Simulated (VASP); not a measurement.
# Ti24O49 (a cell with a defect): single point with PBEsol

The system is Ti24O49 (a cell with a defect).

```xyz
73
Lattice="9.1828 0.0000 0.0000 0.0000 9.1828 0.0000 0.0000 0.0000 8.8166" Properties=species:S:1:pos:R:3 pbc="T T T"
Ti    0.0988    9.1571    0.0227
Ti    0.0035    9.1036    2.9872
Ti    9.0169    0.0097    5.8565
Ti    9.1449    4.5759    0.0526
Ti    8.8686    4.6023    3.0088
Ti    0.1806    4.6152    5.9422
Ti    4.4905    0.0296    0.0194
Ti    4.5846    0.0950    2.9913
Ti    4.7467    9.1692    5.8608
Ti    4.6259    4.6009    0.0455
Ti    4.9028    4.5916    3.0108
Ti    4.4069    4.5759    5.9391
Ti    2.2937    2.4593    1.4855
Ti    2.2159    2.2962    4.3538
Ti    2.2681    2.1951    7.3227
Ti    2.3012    6.7253    1.4829
Ti    2.3672    6.8964    4.3504
Ti    2.3147    6.9917    7.3260
Ti    6.9161    2.1264    1.4032
Ti    6.8873    2.6195    4.3335
Ti    6.8647    2.3176    7.2867
Ti    6.8521    7.0719    1.4055
Ti    6.8861    6.5770    4.3358
Ti    6.9063    6.8538    7.2964
O     1.3757    1.3949    0.0210
O     1.3677    1.4046    2.9333
O     1.3710    1.3818    5.8763
O     1.3938    5.9994    0.0076
O     1.4217    5.9820    2.9546
O     1.5530    5.9310    5.9322
O     5.9692    1.4189    8.7396
O     5.9790    1.4621    2.9475
O     6.0459    1.4149    5.8524
O     5.9890    6.0068    0.0087
O     5.7310    6.3052    2.7848
O     5.9699    5.9369    5.8594
O     3.1942    3.1912    0.0077
O     3.1690    3.2040    2.9534
O     3.0365    3.2570    5.9310
O     3.2157    7.7889    0.0228
O     3.2158    7.7862    2.9349
O     3.2153    7.8095    5.8770
O     7.7899    3.1779    0.0083
O     8.0416    2.8840    2.7810
O     7.8006    3.2515    5.8617
O     7.7992    7.7714    8.7369
O     7.7952    7.7225    2.9476
O     7.7221    7.7748    5.8532
O     0.8811    3.7531    1.4971
O     0.8307    3.6859    4.3980
O     0.8853    3.6840    7.4246
O     0.9202    8.2694    1.4708
O     0.8939    8.2639    4.4166
O     0.8959    8.2604    7.3235
O     5.5451    3.6797    1.4862
O     5.1730    3.4349    4.5635
O     5.4759    3.6994    7.3403
O     5.5518    8.4470    1.4100
O     5.5003    8.3191    4.3895
O     5.4755    8.2808    7.3427
O     3.6664    0.9190    1.4702
O     3.6883    0.9235    4.4160
O     3.6930    0.9297    7.3236
O     3.7114    5.4360    1.4968
O     3.7561    5.5029    4.3965
O     3.7045    5.5030    7.4261
O     8.2181    0.7415    1.4118
O     8.2705    0.8733    4.3893
O     8.2906    0.9044    7.3417
O     8.2309    5.5109    1.4845
O     8.5995    5.7549    4.5641
O     8.2965    5.4895    7.3401
O     6.8889    4.5927    3.6740
```

- Program: VASP 6.6.1
- Task: single point
- Functional: PBEsol
- Potentials or basis: VASP PAW PBE potentials, release 64 (Ti_sv, O)
- Cutoff: 520 eV
- k mesh: 1 × 1 × 1, shifted
- Occupations: fermi-dirac, width 0.05 eV
- Spin: no spin polarisation

* Largest force: 0.109 eV/Å

Forces on the atoms (eV/Å):
```
Ti  -0.008 -0.001 -0.029
Ti  -0.026  0.001 -0.035
Ti   0.040 -0.012  0.022
Ti   0.020  0.006 -0.019
Ti   0.054 -0.011  0.034
Ti  -0.032  0.010 -0.041
Ti  -0.006  0.019 -0.017
Ti   0.014 -0.018 -0.040
Ti  -0.041  0.017 -0.002
Ti  -0.005  0.003 -0.005
Ti  -0.042 -0.003 -0.013
Ti   0.031 -0.020 -0.001
Ti  -0.007 -0.051 -0.035
Ti  -0.022  0.008  0.047
Ti   0.012  0.025  0.041
Ti   0.009  0.039 -0.003
Ti   0.016  0.010  0.054
Ti  -0.012 -0.041  0.016
Ti  -0.016 -0.019 -0.007
Ti   0.016 -0.106  0.019
Ti   0.039  0.042  0.048
Ti   0.041 -0.014 -0.002
Ti   0.001  0.053  0.034
Ti  -0.038 -0.010  0.011
O   -0.024  0.019  0.017
O   -0.014 -0.025 -0.032
O   -0.034 -0.052 -0.013
O   -0.022 -0.017 -0.025
O   -0.046 -0.046  0.007
O    0.001 -0.031 -0.005
O   -0.022 -0.039 -0.019
O   -0.030  0.021  0.017
O   -0.037 -0.020 -0.036
O   -0.028 -0.014 -0.003
O   -0.046  0.025 -0.026
O   -0.032 -0.023  0.027
O    0.034  0.007 -0.015
O    0.034  0.055  0.025
O    0.000  0.024 -0.014
O    0.014  0.009  0.009
O    0.046  0.027 -0.041
O    0.031  0.034 -0.004
O   -0.013  0.021 -0.010
O    0.056 -0.006 -0.018
O    0.032  0.032  0.018
O    0.025  0.031 -0.008
O    0.014  0.027  0.011
O    0.020 -0.003 -0.026
O    0.001  0.013  0.011
O    0.029 -0.008 -0.020
O    0.017 -0.034  0.024
O    0.031 -0.048  0.013
O    0.012 -0.022  0.016
O   -0.006  0.023 -0.023
O    0.031 -0.040 -0.018
O   -0.021  0.012  0.009
O   -0.008 -0.019 -0.010
O   -0.017 -0.004  0.044
O    0.033 -0.076 -0.019
O    0.043 -0.016  0.016
O   -0.026  0.046  0.010
O    0.008  0.033  0.025
O    0.000 -0.029 -0.019
O   -0.008 -0.020  0.012
O   -0.018  0.002 -0.011
O   -0.012  0.047  0.014
O    0.016  0.001  0.023
O   -0.033  0.057 -0.020
O   -0.022  0.023  0.020
O   -0.042  0.027 -0.020
O    0.011  0.006  0.020
O    0.008  0.009 -0.008
O   -0.023  0.036 -0.001
```

Levels at points of the mesh, in eV from the Fermi level:
```csv
k point,band 290,band 291,band 292,band 293,band 294,band 295
"(0.25, 0.25, 0.25)",-1.30,-1.28,-1.10,1.12,1.21,1.25
```

Wall time 86 min on 1 thread of Oxide Virtual Turin-like Processor, with other jobs on the host, peak memory 1 GiB.

Caveat: the cell carries a net charge on a neutralising background, which shifts energy and pressure; the cell is charged against a uniform background, so pressure and absolute levels hang on convention; the PAW data sets were made with another functional, which shifts forces and pressure a little.
